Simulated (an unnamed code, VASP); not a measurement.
## Te2Mo: VASP beside the unnamed code

```
Te Mo
1.0
     3.49615    0.00000    0.00000
    -1.74807    3.02775    0.00000
     0.00000    0.00000   21.31141
Te Mo
6 3
Direct
  0.00000 0.00000 0.91473
  0.33333 0.66667 0.59345
  0.33333 0.66667 0.23594
  0.33333 0.66667 0.76406
  0.33333 0.66667 0.40655
  0.00000 0.00000 0.08527
  0.00000 0.00000 0.67872
  0.00000 0.00000 0.32128
  0.33333 0.66667 0.00000
```

Alike in both runs: functional PBE; dispersion D3(BJ); k mesh 9 × 9 × 2; occupations gaussian, width 0.02 eV; no spin polarisation.

The unnamed code relaxed the structure, and its values are those at the end. VASP's run is a single point on that final structure, the one shown.

|  | VASP | unnamed code |
| --- | --- | --- |
| version | VASP 6.6.1 | unnamed code |
| potentials or method | VASP PAW PBE potentials, release 64 (Te, Mo_sv) | scalar-relativistic, plane waves, PAW |
| plane-wave cutoff (eV) | 500 | 420 |
| valence electrons in the cell | 78 | 138 |

```tsv
	VASP	unnamed code	unnamed code less VASP
gap on the k mesh at the Fermi level (eV)	0.73	0.73	+0.006
least direct gap on the mesh (eV)	1.10	1.10	0.000
pressure (GPa)	0.0	0.0	0.00
rms of the force components (eV/Å)	0.007	0.000	-0.0069
```

VASP's potentials hold 78 valence electrons a cell and the unnamed code's 138, so a difference there can come from the potentials and not from the codes. The unnamed code's warnings: relaxed geometry near dispersion switch.

Spin-orbit coupling is off throughout.

Run times:

- unnamed code: 32 s of wall time on 4 threads of an Intel Xeon 6975P-C (Granite Rapids), started by `dft run input.yaml --threads 4 --pin off --max-ram 10240MiB --backend cpu --events-out ev --progress --plain --runs-dir out`.

Each time is that of a single run on a host shared with other jobs, which can slow it. The unnamed code's time covers its whole relaxation, of 5 steps. The unnamed code was a development build.
